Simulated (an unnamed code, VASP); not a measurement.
Two plane-wave programs on TePt

```
Pt Te
1.0
     1.98157    1.14406    6.66103
    -1.98157    1.14406    6.66103
     0.00000   -2.28812    6.66103
Pt Te
2 2
Cartesian
  0.0000 0.0000 2.5911
  0.0000 0.0000 17.3920
  0.0000 0.0000 8.0332
  0.0000 0.0000 11.9499
```

Alike in both runs: task single point; functional PBEsol; k mesh 8 × 8 × 8; occupations fermi-dirac, width 0.05 eV; no spin polarisation.

```csv
,VASP,unnamed code
version,VASP 6.6.1,unnamed code
potentials or method,"VASP PAW PBE potentials, release 64 (Pt, Te)",unnamed-code PAW
plane-wave cutoff (eV),520,420
valence electrons in the cell,32,68
```

```tsv
	VASP	unnamed code	unnamed code less VASP
gap on the k mesh at the Fermi level (eV)	none	none	-
pressure (GPa)	-0.5	-0.3	+0.15
traceless stress, the component that is largest in VASP (GPa)	-0.21	-0.24	-0.025
rms of the force components (eV/Å)	0.085	0.086	+0.0009
```

VASP's potentials were made for PBE, not for PBEsol. Atom by atom the forces differ by 0.003 eV/Å (rms over components). A gap of «none» marks a metal or a gap that the smearing closes. VASP's potentials hold 32 valence electrons a cell and the unnamed code's 68, so a difference there can come from the potentials and not from the codes.

Neither program's run includes spin-orbit coupling.

How long it took:

|  | VASP | unnamed code |
| --- | --- | --- |
| wall time | not given | 6.9 s |
| run on | 1 core | 1 thread |
| processor | Intel Xeon 6975P-C (Granite Rapids) | Intel Xeon at 2.3 GHz |
| launch command | `mpirun -np 1 vasp_std > vasp.out` | `dft run input.yaml --threads 1 --pin off --max-ram 3584MiB --backend cpu --events-out ev --progress --plain --runs-dir out` |

Each run was timed once on a shared host, so it is rough. A time includes anything else that the run computed. The unnamed code was a development build.
